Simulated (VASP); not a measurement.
# Mn (Pm-3m) in VASP: further runs, part 2 of 2

VASP 6.6.1.

### 4 Single point, r2SCAN (volume scaled by 0.88)

Contents of POSCAR:

```
Mn
1.0
    2.1653310627      0.0000000000      0.0000000000
    0.0000000000      2.1653310627      0.0000000000
    0.0000000000      0.0000000000      2.1653310627
Mn
1
Direct
    0.0000000000      0.0000000000      0.0000000000
```

Contents of INCAR.step1:

```
SYSTEM = Mn
ALGO = Normal
EDIFF = 1E-4
ENCUT = 520
GGA = PE
ISMEAR = -1
LASPH = .True.
LCHARG = .False.
LREAL = .False.
LWAVE = .True.
NBANDS = 12
NELM = 60
PREC = Accurate
SIGMA = 0.1
```

Contents of INCAR.step2:

```
SYSTEM = Mn
ALGO = Normal
EDIFF = 1E-7
ENCUT = 520
ISIF = 2
ISMEAR = -1
ISTART = 1
LASPH = .True.
LCHARG = .False.
LMIXTAU = .True.
LREAL = .False.
LWAVE = .False.
METAGGA = R2SCAN
NBANDS = 12
NELM = 60
PREC = Accurate
SIGMA = 0.1
```

Contents of KPOINTS:

```
k-points
0
Gamma
  16 16 16
  0 0 0
```

Run with:

```bash
cat potpaw_PBE.64/Mn_pv/POTCAR > POTCAR
cp INCAR.step1 INCAR
mpirun -np 1 vasp_std > vasp.out
cp INCAR.step2 INCAR
mpirun -np 1 vasp_std > vasp.out
```

It took 28 s on 1 thread of Intel Xeon Platinum 8259CL at 2.50GHz (Skylake/Cascade Lake), shared host; peak memory 0.13 GiB.

Results (log left out):

| Quantity | Value |
| --- | --- |
| Free energy | -13.2290 eV |
| Pressure | 40.5 GPa |

Levels at points of the mesh, in eV from the Fermi level:
| k point | band 4 | band 5 | band 6 | band 7 | band 8 | band 9 |
| --- | --- | --- | --- | --- | --- | --- |
| (0.00, 0.00, 0.00) | -9.30 | -4.90 | -4.90 | 2.18 | 2.18 | 2.18 |
| (0.50, 0.00, 0.00) | -4.33 | -3.96 | -1.43 | -0.18 | -0.18 | 2.39 |
| (0.50, 0.50, 0.00) | -6.46 | -2.92 | 0.33 | 0.33 | 3.50 | 7.20 |
| (0.50, 0.50, 0.50) | -4.41 | -4.41 | -4.41 | 3.63 | 3.63 | 12.41 |

Caveat: the PAW data sets were made with another functional, which shifts forces and pressure a little; the run has no spin polarisation.

### 5 Single point, r2SCAN (volume scaled by 0.92)

Contents of POSCAR:

```
Mn
1.0
    2.1976542022      0.0000000000      0.0000000000
    0.0000000000      2.1976542022      0.0000000000
    0.0000000000      0.0000000000      2.1976542022
Mn
1
Direct
    0.0000000000      0.0000000000      0.0000000000
```

Contents of INCAR.step1:

```
SYSTEM = Mn
ALGO     = Normal         ! electronic algorithm
EDIFF    = 1E-4           ! SCF threshold, eV
ENCUT    = 520            ! plane-wave cutoff, eV
GGA      = PE             ! functional
ISMEAR   = -1             ! smearing method
LASPH    = .TRUE.         ! aspherical terms in the spheres
LCHARG   = .FALSE.        ! write CHGCAR
LREAL    = .FALSE.        ! projectors in reciprocal space
LWAVE    = .TRUE.         ! write WAVECAR
NBANDS   = 12             ! bands
NELM     = 80             ! most SCF steps
PREC     = Accurate       ! precision mode
SIGMA    = 0.1            ! smearing width, eV
```

Contents of INCAR.step2:

```
SYSTEM = Mn
ALGO     = Normal         ! electronic algorithm
EDIFF    = 1E-7           ! SCF threshold, eV
ENCUT    = 520            ! plane-wave cutoff, eV
ISIF     = 2              ! what is computed and relaxed
ISMEAR   = -1             ! smearing method
ISTART   = 1            
LASPH    = .TRUE.         ! aspherical terms in the spheres
LCHARG   = .FALSE.        ! write CHGCAR
LMIXTAU  = .TRUE.       
LREAL    = .FALSE.        ! projectors in reciprocal space
LWAVE    = .FALSE.        ! write WAVECAR
METAGGA  = R2SCAN         ! meta-GGA
NBANDS   = 12             ! bands
NELM     = 80             ! most SCF steps
PREC     = Accurate       ! precision mode
SIGMA    = 0.1            ! smearing width, eV
```

Contents of KPOINTS:

```
k-points
0
G
  16 16 16
  0 0 0
```

Potentials or basis: VASP PAW PBE potentials, release 64 (Mn_pv).

Run with:

```bash
cat potpaw_PBE.64/Mn_pv/POTCAR > POTCAR
cp INCAR.step1 INCAR
mpirun -np 1 vasp_std > vasp.out
cp INCAR.step2 INCAR
mpirun -np 1 vasp_std > vasp.out
```

OUTCAR:

```text
SYSTEM = Mn
   EDIFF = 1E-7
   ENCUT = 520
   ISIF = 2
   ISMEAR = -1
   ISTART = 1
   LASPH = .TRUE.
   LREAL = .FALSE.
   METAGGA = R2SCAN
   NELM = 80
   PREC = Accurate

 ion  position               nearest neighbor table
   1  0.000  0.000  0.000-

  LATTYP: Found a simple cubic cell.
 ALAT       =     2.1976542022

  Lattice vectors:

 A1 = (   2.1976542022,   0.0000000000,   0.0000000000)
 A2 = (   0.0000000000,   2.1976542022,   0.0000000000)
 A3 = (   0.0000000000,   0.0000000000,   2.1976542022)

[... 538 lines left out ...]
 [... further k-points ...]

------------------------ aborting loop because EDIFF is reached ----------------------------------------

  FORCE on cell =-STRESS in cart. coord.  units (eV):
  Direction    XX          YY          ZZ          XY          YZ          ZX
  --------------------------------------------------------------------------------------
  -------------------------------------------------------------------------------------
  Total        1.6023668      1.6023668      1.6023668      0.0000000      0.0000000      0.0000000
  in kB      241.8769335    241.8769335    241.8769335      0.0000000      0.0000000      0.0000000
  external PRESSURE =     241.8769335 kB  Pullay stress =       0.0000000 kB

 VOLUME and BASIS-vectors are now :
 -----------------------------------------------------------------------------
  energy-cutoff  :      520.00
  volume of cell :       10.61
      direct lattice vectors                 reciprocal lattice vectors
     2.197654202  0.000000000  0.000000000     0.455030641  0.000000000  0.000000000
     0.000000000  2.197654202  0.000000000     0.000000000  0.455030641  0.000000000
     0.000000000  0.000000000  2.197654202     0.000000000  0.000000000  0.455030641

 POSITION                                       TOTAL-FORCE (eV/Angst)
 -----------------------------------------------------------------------------------
      0.00000      0.00000      0.00000         0.000000      0.000000      0.000000
 -----------------------------------------------------------------------------------
    total drift:                               -0.000000     -0.000000      0.000000

  FREE ENERGIE OF THE ION-ELECTRON SYSTEM (eV)
  ---------------------------------------------------
  free  energy   TOTEN  =       -13.3216970348 eV

  energy  without entropy=      -13.2720209967  energy(sigma->0) =      -13.29685902
```

Wall time 28 s (1 thread of Intel Xeon Platinum 8259CL at 2.50GHz (Skylake/Cascade Lake), shared host); peak memory 0.13 GiB.

What came out:

```
Free energy : -13.3217 eV
Pressure    : 24.2 GPa
```

Levels at points of the mesh, in eV from the Fermi level:
```tsv
k point	band 4	band 5	band 6	band 7	band 8	band 9
(0.00, 0.00, 0.00)	-9.09	-4.64	-4.64	2.05	2.05	2.05
(0.50, 0.00, 0.00)	-4.22	-3.76	-1.41	-0.16	-0.16	2.25
(0.50, 0.50, 0.00)	-6.06	-2.81	0.32	0.32	3.27	6.90
(0.50, 0.50, 0.50)	-4.13	-4.13	-4.13	3.39	3.39	12.41
```

Caveat: the PAW data sets were made with another functional, which shifts forces and pressure a little; the run has no spin polarisation.

### 6 The runs side by side

| spin | cell | k mesh | gap on the mesh (eV) | pressure (GPa) |
| --- | --- | --- | --- | --- |
| collinear, antiferromagnetic start | a = 3.612 Å, angles 60.0°, 2 atoms | 6 × 6 × 6 | none | -0.2 |
| off | a = 2.260 Å, 1 atom | 13 × 13 × 13 | none | 0.8 |
| off | a = 2.165 Å, 1 atom | 16 × 16 × 16 | none | 40.5 |
| off | a = 2.198 Å, 1 atom | 16 × 16 × 16 | none | 24.2 |

Alike in all rows: task single point; level r2SCAN; potentials or basis VASP PAW PBE potentials, release 64 (Mn_pv); cutoff (eV) 520; smearing fermi-dirac 0.1 eV.

Caveats: the PAW data sets were made with another functional, which shifts forces and pressure a little.

Total energies depend on the potentials used, so only differences within one code and one set of settings carry meaning.
